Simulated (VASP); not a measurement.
The system is LiF.

```xyz
2
Lattice="0.0000 2.0140 2.0140 2.0140 0.0000 2.0140 2.0140 2.0140 0.0000" Properties=species:S:1:pos:R:3 pbc="T T T"
Li    0.0000    0.0000    0.0000
F     2.0140    2.0140    2.0140
```

* Program: VASP 6.6.1
* Task: relaxation of cell and atoms
* Functional: LDA
* Potentials or basis: VASP PAW LDA potentials, release 64 (Li_sv, F)
* Cutoff: 750 eV
* k mesh: 10 × 10 × 10
* Occupations: gaussian, width 0.02 eV
* Spin: no spin polarisation

At the start: pressure -7.0 GPa; volume 8.17 Å³/atom.

**Question.** Where does the relaxation end?

**Answer.** Over 4 steps the energy falls by 17.2 meV/atom and the volume is 7.44 Å³/atom (-8.9 %); space group Fm-3m (No. 225, to 0.1 Å) before and after.

The path:
```tsv
step	energy change (eV)	largest force (eV/Å)	pressure (GPa)	volume (Å³)
1	0.0000	0.0000	-6.97	16.34
2	-0.0273	0.0000	-3.45	15.51
3	-0.0343	0.0000	-0.27	14.92
4	-0.0343	0.0000	0.00	14.88
```

Final structure:
```
Li F
1.0
     0.00000    1.95211    1.95211
     1.95211    0.00000    1.95211
     1.95211    1.95211    0.00000
Li F
1 1
Direct
  0.00000 0.00000 0.00000
  0.50000 0.50000 0.50000
```

Run time: the LDA cell relaxation behind this (2 atoms in its input) took 21 s on one MPI rank of Intel Xeon (Emerald Rapids). The command was `mpirun -np 1 vasp_std > vasp.out`. The host was shared with other jobs, which can slow a run.
